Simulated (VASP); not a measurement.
**NiO: single point with PBE+U**

NiO:

```
Ni O
1.0
     0.00000    2.13384    2.13384
     2.13384    0.00000    2.13384
     2.13384    2.13384    0.00000
Ni O
1 1
Direct
  0.00000 0.00000 0.00000
  0.50000 0.50000 0.50000
```

* Program: VASP 6.6.1
* Task: single point
* Functional: PBE
* Potentials or basis: VASP PAW PBE potentials, release 64 (Ni_sv_GW, O)
* Cutoff: 600 eV
* k mesh: 10 × 10 × 10
* Occupations: gaussian, width 0.05 eV
* Spin: no spin polarisation
* Hubbard terms: Ni d U = 6.2 eV

```yaml
Pressure: -15.3 GPa
Band_gap_on_the_k_mesh: zero (band 12 reaches 7.26 eV, above the bottom of band 13 at 4.70 eV)
```

Levels at points of the mesh, in eV from the Fermi level:
```tsv
k point	band 8	band 9	band 10	band 11	band 12	band 13	band 14	band 15	band 16	band 17
(0.00, 0.00, 0.00)	-3.43	-2.84	-2.84	-2.84	-1.32	-1.32	1.41	17.67	18.17	18.17
(0.50, 0.00, 0.00)	-5.09	-2.63	-2.63	-2.20	1.24	1.24	5.64	9.52	13.94	13.94
(0.50, 0.50, 0.00)	-4.01	-4.01	-2.57	-2.57	-0.96	-0.55	6.19	10.23	11.76	16.14
```

Eigenvalues of the final occupation matrices:
| site | spin | trace | eigenvalues |
| --- | --- | --- | --- |
| site 1 d | 1 | 3.97 | 0.60 0.60 0.93 0.93 0.93 |
| site 1 d | 2 | 3.97 | 0.60 0.60 0.93 0.93 0.93 |

Run time: 23 s on 1 thread of AMD EPYC 7R13 Processor (Zen 3), with other jobs on the host, peak memory 0.13 GiB.

Caveat: the run has no spin polarisation; U without spin polarisation on a metal has little footing. Spin polarisation is off, so any magnetic state and its effect on volume and gap are missing.
